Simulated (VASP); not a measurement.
Write the native input for VASP 6.6.1 that does the following.

```yaml
Task: relaxation of the atoms
Functional: LDA
Potentials_or_basis: VASP PAW LDA potentials, release 64 (Ba_sv, Sr_sv)
Cutoff: 450 eV
k_mesh: 3 × 3 × 3
Occupations: fermi-dirac, width 0.1 eV
Spin: no spin polarisation
Dipole_correction: no
Further_INCAR_settings: ALGO = Normal; EDIFF = 1e-07; IBRION = 2; EDIFFG = -0.01; NSW = 80
```

The structure of BaSr3 lies in POSCAR:

```
BaSr3
1.0
    0.0000000000      4.8750300000      4.8750300000
    4.8750300000      0.0000000000      4.8750300000
    4.8750300000      4.8750300000      0.0000000000
Ba Sr
1 3
Direct
    0.0000000000      0.0000000000      0.0000000000
    0.2500000000      0.2500000000      0.2500000000
    0.7500000000      0.7500000000      0.7500000000
    0.5000000000      0.5000000000      0.5000000000
```

The input as run:

INCAR

```
PREC = Accurate
ENCUT = 450
EDIFF = 1E-7
ISMEAR = -1
SIGMA = 0.1
LREAL = F
LASPH = T
NELM = 120
ALGO = Normal
ISIF = 2
LWAVE = F
LCHARG = F
IBRION = 2
NSW = 80
EDIFFG = -0.01
GGA_COMPAT = F
NELMIN = 4
```

KPOINTS

```
Automatic mesh
0
Gamma
  3 3 3
```

Potentials or basis: VASP PAW LDA potentials, release 64 (Ba_sv, Sr_sv).

The run is started by

```bash
$ cat potpaw_LDA.64/Ba_sv/POTCAR potpaw_LDA.64/Sr_sv/POTCAR > POTCAR
$ mpirun -np 1 vasp_std > vasp.out
```

Results of the run:

```yaml
Pressure_after_relaxing: -1.7 GPa
Band_gap_on_the_k_mesh: zero (filled and empty bands touch)
```

Caveat: the k points lie up to 0.37 Å⁻¹ apart; the relaxation stopped at its first step, so nothing moved; spin-orbit coupling is left out, which moves the levels of the heavy elements.

It took 13 s on 1 thread of Intel Xeon 8481C, on a shared host, peak memory 0.25 GiB.
